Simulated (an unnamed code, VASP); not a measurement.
MoSe3 in VASP and in the unnamed code

```
CELL_PARAMETERS angstrom
6.69061 0.00000 0.00000
-3.34531 5.79424 0.00000
0.00000 0.00000 3.00556
ATOMIC_POSITIONS crystal
Mo 0.00000 0.00000 0.00000
Se 0.29920 0.00000 0.50000
Se 0.00000 0.29920 0.50000
Se 0.70080 0.70080 0.50000
```

Alike in both runs: functional PBE; k mesh 6 × 6 × 12; occupations gaussian, width 0.1 eV; no spin polarisation.

The unnamed code relaxed the structure, and its values are those at the end. VASP's run is a single point on that final structure, the one shown.

```csv
,VASP,unnamed code
version,VASP 6.6.1,unnamed code
potentials or method,"VASP PAW PBE potentials, release 64 (Mo_sv, Se)","scalar-relativistic, plane waves, PAW"
plane-wave cutoff (eV),520,420
valence electrons in the cell,32,62
```

```tsv
	VASP	unnamed code	unnamed code less VASP
gap on the k mesh at the Fermi level (eV)	none	none	-
pressure (GPa)	0.2	0.0	-0.13
rms of the force components (eV/Å)	0.015	0.002	-0.0136
```

A gap of «none» marks a metal or a gap that the smearing closes. With one functional, cell and mesh, what is left measures potentials, basis and numerics. VASP's potentials hold 32 valence electrons a cell and the unnamed code's 62, so a difference there can come from the potentials and not from the codes.

How long it took:

|  | VASP | unnamed code |
| --- | --- | --- |
| wall time | not given | 130 s |
| run on | 1 core | 1 thread |
| processor | Intel Xeon 6975P-C (Granite Rapids) | Arm Neoverse V1 |
| launch command | `mpirun -np 1 vasp_std > vasp.out` | `dft run input.yaml --threads 1 --pin off --max-ram 2560MiB --backend cpu --events-out ev --progress --plain --runs-dir out` |

Each time is that of a single run on a shared host, so it is rough. The unnamed code's time covers its whole relaxation, of 6 steps. The unnamed code was a development build. These times show the scale of the cost.
